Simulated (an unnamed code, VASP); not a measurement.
**Two plane-wave programs on TiPbS3**

POSCAR

```
TiPbS3
1.0
    4.5673180491      0.0000000000      0.0000000000
    0.0000000000      4.5673180491      0.0000000000
    0.0000000000      0.0000000000      4.5673180491
Pb Ti S
1 1 3
Direct
    0.0000000000      0.0000000000      0.0000000000
    0.5000000000      0.5000000000      0.5000000000
    0.5000000000      0.5000000000      0.0000000000
    0.5000000000      0.0000000000      0.5000000000
    0.0000000000      0.5000000000      0.5000000000
```

File INCAR.step1:

```
PREC = Accurate
ENCUT = 520
EDIFF = 1E-5
ISMEAR = -1
SIGMA = 0.02
LREAL = False
LASPH = True
NELM = 80
ALGO = Normal
ISIF = 2
LWAVE = True
GGA = PE
NBANDS = 30
KPAR = 4
```

INCAR.step2

```
PREC = Accurate
ENCUT = 520
EDIFF = 1E-7
ISMEAR = -1
SIGMA = 0.02
LREAL = False
LASPH = True
NELM = 80
ALGO = Normal
ISIF = 2
LWAVE = False
LCHARG = True
GGA = PE
LHFCALC = True
HFSCREEN = 0.2079
PRECFOCK = Fast
LVHAR = True
ISTART = 1
NBANDS = 30
KPAR = 4
```

Contents of KPOINTS:

```
Automatic mesh
0
Gamma
  4 4 4
```

Input for the unnamed code:

```yaml
crystal:
  lattice:
    - [4.5673180491, 0.0, 0.0]
    - [0.0, 4.5673180491, 0.0]
    - [0.0, 0.0, 4.5673180491]
  atoms:
    - { symbol: Pb, position: [0.0, 0.0, 0.0] }
    - { symbol: Ti, position: [0.5, 0.5, 0.5] }
    - { symbol: S, position: [0.5, 0.5, 0.0] }
    - { symbol: S, position: [0.5, 0.0, 0.5] }
    - { symbol: S, position: [0.0, 0.5, 0.5] }
kpoints:
  mp_grid: { grid: [4, 4, 4] }
  band_path:
    path: [[0.0, 0.0, 0.0], [0.0, 0.5, 0.0], [0.5, 0.5, 0.0], [0.5, 0.5, 0.5]]
    npoints: 1
hamiltonian:
  xc: hse06
scf:
  occupations: { method: fermi_dirac, width: 0.02 }
  n_extra_bands: 5
output:
  forces: true
  stress: true
  eigenvalues: true
```

Change from the starting cell: hydrostatic strain -4.0%.

Alike in both runs: task single point; functional HSE06; k mesh 4 × 4 × 4; occupations fermi-dirac, width 0.02 eV; no spin polarisation.

```csv
,VASP,unnamed code
version,VASP 6.6.1,unnamed code
potentials or method,"VASP PAW PBE potentials, release 64 (Pb_d, Ti_sv, S)","plane waves, PAW"
plane-wave cutoff (eV),520,420
valence electrons in the cell,44,44
```

The unnamed code gave:

```
pressure (GPa) : 12.2
```

Which values does VASP return?

Pressure (GPa): 12.0.

The functional is the same, so the differences come from potentials, cutoffs and numerics. The unnamed code's warnings: filled band counts differ across k points, stress exchange threshold loose, stress scf threshold loose.

Spin-orbit coupling is off throughout.
